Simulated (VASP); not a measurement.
Write the native input for VASP 6.6.1 that does the following.

```yaml
Task: single point
Functional: PBEsol
Potentials_or_basis: VASP PAW PBE potentials, release 64 (W_sv, S)
Cutoff: 520 eV
k_mesh: 12 × 12 × 1
Occupations: gaussian, width 0.02 eV
Spin: no spin polarisation
Dipole_correction: yes
Further_INCAR_settings: ALGO = Normal; EDIFF = 1e-06; NBANDS = 20
```

The structure of WS2 (2H sheet) lies in POSCAR:

```
WS2
1.0
    3.1455172623      0.0000000000      0.0000000000
   -1.5727586312      2.7240978572      0.0000000000
    0.0000000000      0.0000000000     30.2307973600
W S
1 2
Direct
    0.3333333333      0.6666666667      0.2977096467
    0.6666666667      0.3333333333      0.3495436088
    0.6666666667      0.3333333333      0.2458756845
```

The input as run:

INCAR

```
SYSTEM = WS2
ALGO     = Normal         ! electronic algorithm
DIPOL    = 0.5 0.5 0.298
EDIFF    = 1E-6           ! SCF threshold, eV
ENCUT    = 520            ! plane-wave cutoff, eV
GGA      = PS             ! functional
IDIPOL   = 3            
ISIF     = 2              ! what is computed and relaxed
ISMEAR   = 0              ! smearing method
LASPH    = .TRUE.         ! aspherical terms in the spheres
LCHARG   = .FALSE.        ! write CHGCAR
LDIPOL   = .TRUE.       
LREAL    = .FALSE.        ! projectors in reciprocal space
LWAVE    = .FALSE.        ! write WAVECAR
NBANDS   = 20             ! bands
NELM     = 100            ! most SCF steps
PREC     = Accurate       ! precision mode
SIGMA    = 0.02           ! smearing width, eV
```

KPOINTS

```
k-points
0
G
  12 12 1
  0 0 0
```

Potentials or basis: VASP PAW PBE potentials, release 64 (W_sv, S).

Run with:

```sh
$ cat potpaw_PBE.64/W_sv/POTCAR potpaw_PBE.64/S/POTCAR > POTCAR
$ mpirun -np 1 vasp_std > vasp.out
```

Results of the run:

* Largest force: 0.021 eV/Å
* Band gap on the k mesh: 1.94 eV, direct

Caveat: the PAW data sets were made with another functional, which shifts forces and pressure a little; spin-orbit coupling is left out, which moves the levels of the heavy elements.

Run time: 98 s on 1 thread of Intel(R) Xeon(R) 6975P-C (Granite Rapids), on a shared host, peak memory 0.4 GiB.
